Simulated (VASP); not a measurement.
# H2CNO (P2_1/c) in VASP: relaxation of cell and atoms with PBE+D3(BJ)

Aim: the relaxation of cell and atoms of H2CNO with PBE+D3(BJ).

Everything below comes from runs of VASP 6.6.1. Logs are shortened: lines on timing, memory, paths and dates and some standing lists are left out, and cuts for length are marked.

### 1 The cell of the first run

The structure is monoclinic, space group P2_1/c (No. 14). Conventional cell: a = 3.493 Å, b = 6.195 Å, c = 8.952 Å, α = 90.00°, β = 112.19°, γ = 90.00°. H (site symmetry 1) has 1 N at 0.99 Å within 1.3 Å. Within 1.4 Å of H (site symmetry 1) lie 1 C at 1.03 Å. C (site symmetry 1) has 1 H at 1.03 Å and 1 O at 1.24 Å and 1 N at 1.33 Å within 1.4 Å. N (site symmetry 1) has 1 H at 0.99 Å and 1 C at 1.33 Å and 1 N at 1.38 Å within 1.4 Å. Within 1.7 Å of O (site symmetry 1) lie 1 C at 1.24 Å.

### 2 Relaxation of cell and atoms, PBE+D3(BJ)

The input, INCAR:

```
PREC = Accurate ; ENCUT = 600
EDIFF = 1E-6 ; ISMEAR = 0
SIGMA = 0.1 ; LREAL = Auto
LASPH = True ; NELM = 100
ALGO = Normal ; ISIF = 3
LWAVE = False ; LCHARG = False
GGA = PE ; IVDW = 12
IBRION = 2 ; NSW = 90
EDIFFG = -0.05
```

The input, KPOINTS:

```
regular mesh
0
Gamma
  6 4 4
```

The input, POSCAR:

```
H2CNO
1.0
    3.4927000000      0.0000000000      0.0000000000
    0.0000000000      6.1946000000      0.0000000000
   -3.3809840745      0.0000000000      8.2889836945
H C N O
8 4 4 4
Direct
    0.7176000000      0.8357000000      0.9056000000
    0.2824000000      0.3357000000      0.5944000000
    0.2824000000      0.1643000000      0.0944000000
    0.7176000000      0.6643000000      0.4056000000
    0.9871000000      0.6280000000      0.1298000000
    0.0129000000      0.1280000000      0.3702000000
    0.0129000000      0.3720000000      0.8702000000
    0.9871000000      0.8720000000      0.6298000000
    0.1072100000      0.7819800000      0.1386000000
    0.8927900000      0.2819800000      0.3614000000
    0.8927900000      0.2180200000      0.8614000000
    0.1072100000      0.7180200000      0.6386000000
    0.9352500000      0.8954500000      0.0032300000
    0.0647500000      0.3954500000      0.4967700000
    0.0647500000      0.1045500000      0.9967700000
    0.9352500000      0.6045500000      0.5032300000
    0.3806200000      0.8538800000      0.2619800000
    0.6193800000      0.3538800000      0.2380200000
    0.6193800000      0.1461200000      0.7380200000
    0.3806200000      0.6461200000      0.7619800000
```

Potentials or basis: VASP PAW PBE potentials, release 64 (H, C, N, O).

Run with:

```sh
cat potpaw_PBE.64/H/POTCAR potpaw_PBE.64/C/POTCAR potpaw_PBE.64/N/POTCAR potpaw_PBE.64/O/POTCAR > POTCAR
mpirun -np 1 vasp_std > vasp.out
```

OUTCAR:

```text
PREC = Accurate
   ENCUT = 600
   EDIFF = 1E-6
   ISMEAR = 0
   LREAL = Auto
   LASPH = True
   NELM = 100
   ISIF = 3
   GGA = PE
   IVDW = 12
   IBRION = 2
   NSW = 90
   EDIFFG = -0.05
 IVDW          = 12

 ion  position               nearest neighbor table
   1  0.718  0.836  0.906-  13 0.99
   2  0.282  0.336  0.594-  14 0.99
   3  0.282  0.164  0.094-  15 0.99
   4  0.718  0.664  0.406-  16 0.99
   5  0.987  0.628  0.130-   9 1.03
   6  0.013  0.128  0.370-  10 1.03
   7  0.013  0.372  0.870-  11 1.03
   8  0.987  0.872  0.630-  12 1.03
   9  0.107  0.782  0.139-   5 1.03  17 1.24  13 1.33
  10  0.893  0.282  0.361-   6 1.03  18 1.24  14 1.33
  11  0.893  0.218  0.861-   7 1.03  19 1.24  15 1.33
  12  0.107  0.718  0.639-   8 1.03  20 1.24  16 1.33
  13  0.935  0.895  0.003-   1 0.99   9 1.33  15 1.38
  14  0.065  0.395  0.497-   2 0.99  10 1.33  16 1.38
  15  0.065  0.105  0.997-   3 0.99  11 1.33  13 1.38
  16  0.935  0.605  0.503-   4 0.99  12 1.33  14 1.38
  17  0.381  0.854  0.262-   9 1.24
  18  0.619  0.354  0.238-  10 1.24
  19  0.619  0.146  0.738-  11 1.24
  20  0.381  0.646  0.762-  12 1.24

  LATTYP: Found a simple monoclinic cell.
 ALAT       =     3.4927000000
 B/A-ratio  =     1.7735849057
 C/A-ratio  =     2.3734464723
 COS(beta)  =    -0.0134764146

  Lattice vectors:

 A1 = (   3.4927000000,   0.0000000000,   0.0000000000)
 A2 = (   0.0000000000,  -6.1946000000,   0.0000000000)
 A3 = (  -0.1117159255,   0.0000000000,  -8.2889836945)

Analysis of symmetry for initial positions (statically):
=====================================================================
 Subroutine PRICEL returns:
 Original cell was already a primitive cell.

 Routine SETGRP: Setting up the symmetry group for a
 simple monoclinic supercell.

 Subroutine GETGRP returns: Found  4 space group operations
 (whereof  2 operations were pure point group operations)
 out of a pool of  4 trial point group operations.

The static configuration has the point symmetry S_2 .
 The point group associated with its full space group is C_2h.

Analysis of symmetry for dynamics (positions and initial velocities):
=====================================================================
 Subroutine PRICEL returns:
 Original cell was already a primitive cell.

 Routine SETGRP: Setting up the symmetry group for a
 simple monoclinic supercell.

 Subroutine GETGRP returns: Found  4 space group operations
 (whereof  2 operations were pure point group operations)
 out of a pool of  4 trial point group operations.

The dynamic configuration has the point symmetry S_2 .
 The point group associated with its full space group is C_2h.

[... 131 lines left out ...]
   LASPH  =      T    aspherical Exc in radial PAW
   ENCUT  =  600.0 eV  44.10 Ry    6.64 a.u.   6.98 12.37 17.88*2*pi/ulx,y,z
   NELM   =    100;   NELMIN=  2; NELMDL= -5     # of ELM steps
   EDIFF  = 0.1E-05   stopping-criterion for ELM
   LREAL  =      T    real-space projection
   EDIFFG = -.5E-01   stopping-criterion for IOM
   NSW    =     90    number of steps for IOM
   IBRION =      2    ionic relax: 0-MD 1-quasi-New 2-CG
   NFREE  =      1    steps in history (QN), initial steepest desc. (CG)
   ISIF   =      3    stress and relaxation
   ISYM   =      2    0-nonsym 1-usesym 2-fastsym
   POTIM  = 0.5000    time-step for ionic-motion
   TEBEG  =    0.0;   TEEND  =   0.0 temperature during run
   PSTRESS=    0.0 pullay stress
   NELECT =      68.0000    total number of electrons
   NUPDOWN=      -1.0000    fix difference up-down
   EMIN   =  10.00;   EMAX   =-10.00  energy-range for DOS
   EFERMI =   0.00;   METHOD = LEGACY
   ISMEAR =     0;   SIGMA  =   0.10  broadening in eV -4-tet -1-fermi 0-gaus
   EFERMI_NEDOS =   21; number of points for ismear=-14 and -15
   IALGO  =     38    algorithm
   IMIX   =      4    mixing-type and parameters
     AMIX     =   0.40;   BMIX     =  1.00
     AMIX_MAG =   1.60;   BMIX_MAG =  1.00
  volume/ion in A,a.u.               =       8.97        60.51
  Fermi-wavevector in a.u.,A,eV,Ry     =   1.184911  2.239158 19.102782  1.404015
  Thomas-Fermi vector in A             =   2.321116
   LORBIT       =      0    0 simple, 1 ext, 2 COOP (PROOUT), +10 PAW based schemes
   GGA     = PE    functional components
   LHFCALC =     F    Hartree Fock is set to
   AEXX    =    0.0000 exact exchange contribution
   IVDW    =    12    specifies the selected vdW correction
   LEPSILON=     F    determine dielectric tensor
   LRPA    =     F    only Hartree local field effects (RPA)
 conjugate gradient relaxation of ions
 non-spin polarized calculation
 Gauss-broadening in eV      SIGMA  =   0.10
  energy-cutoff  :      600.00
  volume of cell :      179.34
 maximum number of plane-waves:      6032
   NGX = 13   NGY = 25   NGZ = 35

--------------------------------------- Ionic step        1  -------------------------------------------

 number of electron      68.0000001 magnetization

 Free energy of the ion-electron system (eV)
  ---------------------------------------------------
  ext. energy  EPLUGINS =         0.00000000
  ---------------------------------------------------
  free energy    TOTEN  =      -125.02666364 eV

  energy without entropy =     -125.02666364  energy(sigma->0) =     -125.02666364

------------------------ aborting loop because EDIFF is reached ----------------------------------------

 Edisp (eV)   -1.44475

 E8    (eV) :    -0.3444
[... 159 lines left out ...]
  FREE ENERGIE OF THE ION-ELECTRON SYSTEM (eV)
  ---------------------------------------------------
  free  energy   TOTEN  =      -126.9828086038 eV

  energy  without entropy=     -126.9828086038  energy(sigma->0) =     -126.98280860

[... ionic steps 4 to 18 ...]

--------------------------------------- Ionic step       19  -------------------------------------------

 number of electron      67.9999993 magnetization

------------------------ aborting loop because EDIFF is reached ----------------------------------------
[... 111 lines left out ...]
--------------------------------------- Ionic step       21  -------------------------------------------

 number of electron      67.9999992 magnetization

 Free energy of the ion-electron system (eV)
  ---------------------------------------------------
  ext. energy  EPLUGINS =         0.00000000
  ---------------------------------------------------
  free energy    TOTEN  =      -125.64031582 eV

  energy without entropy =     -125.64031582  energy(sigma->0) =     -125.64031582

 E-fermi :   0.5129     XC(G=0):  -8.6004

 val. band max:        0.0777621216   @ k =   0.5000   0.0000   0.0000
 cond. band min:       3.5702620963   @ k =   0.5000   0.0000   0.0000
 fundamental gap:      3.4924999747
 Fermi energy:         0.5128902306

 k-point     1 :       0.0000    0.0000    0.0000
  band No.  band energies     occupation
      1     -21.6339      2.00000
      2     -21.3565      2.00000
      3     -20.5751      2.00000
      4     -20.5031      2.00000
      5     -19.5017      2.00000
      6     -19.2163      2.00000
[... 1141 lines left out ...]
     44       8.8872      0.00000
     45       9.0781      0.00000

 [... further k-points ...]

------------------------ aborting loop because EDIFF is reached ----------------------------------------

 Edisp (eV)   -1.45536

 E8    (eV) :    -0.3473
[... 43 lines left out ...]
  FREE ENERGIE OF THE ION-ELECTRON SYSTEM (eV)
  ---------------------------------------------------
  free  energy   TOTEN  =      -127.0956718572 eV

  energy  without entropy=     -127.0956718572  energy(sigma->0) =     -127.09567186

 reached required accuracy - stopping structural energy minimisation
```

OSZICAR:

```text
N       E                     dE             d eps       ncg     rms          rms(c)
DAV:   1     0.416173147614E+03    0.41617E+03   -0.37681E+04  3780   0.154E+03
DAV:   2    -0.988376907631E+02   -0.51501E+03   -0.50126E+03  4832   0.336E+02
DAV:   3    -0.133399906309E+03   -0.34562E+02   -0.34353E+02  4608   0.928E+01
[... 181 lines left out ...]
DAV:   1    -0.125640537738E+03    0.77077E-03   -0.33436E-02  3875   0.104E+00    0.121E-01
DAV:   2    -0.125640347472E+03    0.19027E-03   -0.11400E-03  4702   0.198E-01    0.457E-02
DAV:   3    -0.125640318399E+03    0.29073E-04   -0.13759E-04  4707   0.707E-02    0.209E-02
DAV:   4    -0.125640315911E+03    0.24885E-05   -0.25328E-05  4550   0.254E-02    0.790E-03
DAV:   5    -0.125640315816E+03    0.94061E-07   -0.24535E-06  3051   0.974E-03
  21 F= -.12709567E+03 E0= -.12709567E+03  d E =-.524703E-03
```

It took 50 min on 1 thread of Intel Xeon 6975P-C (Granite Rapids), shared host; peak memory 0.5 GiB.

Results:

- Free energy: -127.0957 eV
- Relaxed volume: 8.92 Å³/atom
- Relaxed cell: a = 3.484 Å, b = 6.227 Å, c = 8.919 Å, α = 90.00°, β = 112.74°, γ = 90.00°
- Space group after relaxing (to 0.1 Å): P2_1/c (No. 14)
- Energy gained by relaxing: 31.2 meV/atom
- Ionic steps: 21
- Pressure after relaxing: 0.0 GPa
- Largest force after relaxing: 0.036 eV/Å
- Band gap on the k mesh: 3.49 eV
- Dispersion energy per atom: -0.073 eV

Forces on the atoms (eV/Å):
```
H   -0.012 -0.001  0.011
H    0.012 -0.001 -0.011
H    0.012  0.001 -0.011
H   -0.012  0.001  0.011
H    0.008 -0.008  0.012
H   -0.008 -0.008 -0.012
H   -0.008  0.008 -0.012
H    0.008  0.008  0.012
C   -0.016 -0.032 -0.002
C    0.016 -0.032  0.002
C    0.016  0.032  0.002
C   -0.016  0.032 -0.002
N    0.002 -0.002 -0.010
N   -0.002 -0.002  0.010
N   -0.002  0.002  0.010
N    0.002  0.002 -0.010
O   -0.002  0.004 -0.002
O    0.002  0.004  0.002
O    0.002 -0.004  0.002
O   -0.002 -0.004 -0.002
```

The path:
```tsv
step	energy change (eV)	largest force (eV/Å)	pressure (GPa)	volume (Å³)
1	0.0000	2.6262	7.90	179.34
2	3.5105	7.7219	-7.50	191.01
3	-0.5114	1.3875	2.06	182.02
4	-0.5162	1.1650	2.46	181.80
5	-0.2262	3.0648	-5.75	186.17
6	-0.5765	0.3874	-0.14	183.04
7	-0.5811	0.6690	-0.75	183.33
8	-0.5893	0.2323	-0.50	183.20
9	-0.5950	0.2578	-0.32	182.79
10	-0.5954	0.2150	-0.35	182.87
11	-0.6017	0.1418	-0.44	182.46
12	-0.6046	0.1901	-0.55	181.93
13	-0.6093	0.1420	-0.23	181.37
14	-0.6103	0.2319	0.04	180.91
15	-0.6146	0.1787	-0.01	180.51
16	-0.6204	0.0959	-0.12	179.31
17	-0.6216	0.0676	-0.18	179.19
18	-0.6217	0.1329	-0.22	179.13
19	-0.6228	0.0997	-0.21	178.98
20	-0.6237	0.0855	-0.18	178.63
21	-0.6243	0.0358	-0.01	178.46
```

Final structure:
```xyz
20
Lattice="3.4839 0.0000 -0.0159 0.0000 6.2273 0.0000 -3.4102 0.0000 8.2413" Properties=species:S:1:pos:R:3 pbc="T T T"
H    -0.6100    5.1571    7.4110
H    -1.0214    2.0435    4.9350
H     0.6837    1.0702    0.8143
H     1.0951    4.1838    3.2904
H     2.9754    3.8524    1.0515
H    -1.1966    0.7387    3.0532
H    -2.9017    2.3749    7.1739
H     1.2703    5.4886    5.1721
C    -0.0915    4.8673    1.1553
C     1.8703    1.7537    2.9494
C     0.1653    1.3600    7.0700
C    -1.7966    4.4737    5.2760
N     3.2473    5.5828    0.0212
N    -1.4685    2.4691    4.0836
N    -3.1736    0.6445    8.2042
N     1.5423    3.7582    4.1418
O     0.4548    5.2985    2.1979
O     1.3240    2.1849    1.9069
O    -0.3810    0.9288    6.0275
O    -1.2503    4.0424    6.3185
```

Caveat: the relaxation stopped at a loose force limit of 0.05 eV/Å, so its end isn't a converged minimum. PBE gaps usually lie below the measured ones, often by a third to a half.
